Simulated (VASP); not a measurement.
RbBr, 2 atoms in the cell. Symmetry: Fm-3m, No. 225, cubic system. Conventional cell: a = 6.714 Å, b = 6.714 Å, c = 6.714 Å, α = 90.00°, β = 90.00°, γ = 90.00°. Rb (site symmetry m-3m) has 6 Br at 3.36 Å within 4.4 Å. Br (site symmetry m-3m) has 6 Rb at 3.36 Å within 4.4 Å. 

- Program: VASP 6.6.1
- Task: single point
- Functional: LDA
- Potentials or basis: VASP PAW LDA potentials, release 64 (Rb_sv, Br)
- Cutoff: 500 eV
- k mesh: 7 × 7 × 7
- Occupations: fermi-dirac, width 0.05 eV
- Spin: no spin polarisation
- Dipole correction: no
- Further INCAR settings: ALGO = Normal; EDIFF = 1e-06; NBANDS = 15

Potentials or basis: VASP PAW LDA potentials, release 64 (Rb_sv, Br).

Launch:

```sh
$ cat potpaw_LDA.64/Rb_sv/POTCAR potpaw_LDA.64/Br/POTCAR > POTCAR
$ mpirun -np 1 vasp_std > vasp.out
```

Hardware: 1 thread of Intel(R) Xeon(R) Platinum 8375C CPU @ 2.90GHz (Ice Lake) (shared host).

How long does it take, and how much memory?

Run time: 15 s on 1 thread of Intel(R) Xeon(R) Platinum 8375C CPU @ 2.90GHz (Ice Lake), on a shared host, peak memory 0.18 GiB. Counts: scf iterations 11, k points 20.
